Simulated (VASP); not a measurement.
**Na: single point with PBEsol**

Crystal: Na.

```xyz
4
Lattice="3.5224 0.0000 0.0000 -1.7612 3.0505 0.0000 0.0000 0.0000 11.2816" Properties=species:S:1:pos:R:3 pbc="T T T"
Na    1.7612    1.0168    8.4612
Na    0.0000    0.0000    5.6408
Na    0.0000    2.0336    2.8204
Na    0.0000    0.0000    0.0000
```

This isn't the form of Na at room conditions, which is bcc.

```json
{"Program": "VASP 6.6.1", "Task": "single point", "Functional": "PBEsol", "Potentials or basis": "VASP PAW PBE potentials, release 64 (Na_pv)", "Cutoff": "520 eV", "k mesh": "8 × 8 × 3", "Occupations": "fermi-dirac, width 0.05 eV", "Spin": "no spin polarisation", "Dipole correction": "no", "Further INCAR settings": "ALGO = Fast; EDIFF = 1e-07; NBANDS = 22"}
```

The pressure is 2.0 GPa. The band gap on the k mesh is zero (bands 14 and 15 overlap by 3.64 eV).

Levels at points of the mesh, in eV from the Fermi level:
| k point | band 12 | band 13 | band 14 | band 15 | band 16 | band 17 |
| --- | --- | --- | --- | --- | --- | --- |
| (0.00, 0.00, 0.00) | -24.65 | -3.74 | -2.52 | -2.52 | 0.67 | 1.30 |
| (0.50, 0.00, 0.00) | -24.66 | 0.22 | 0.33 | 1.13 | 1.28 | 1.64 |

It took 2.6 min on 1 thread of Intel Xeon 8259CL, on a shared host, peak memory 0.2 GiB.

Caveat: the PAW data sets were made with another functional, which shifts forces and pressure a little.
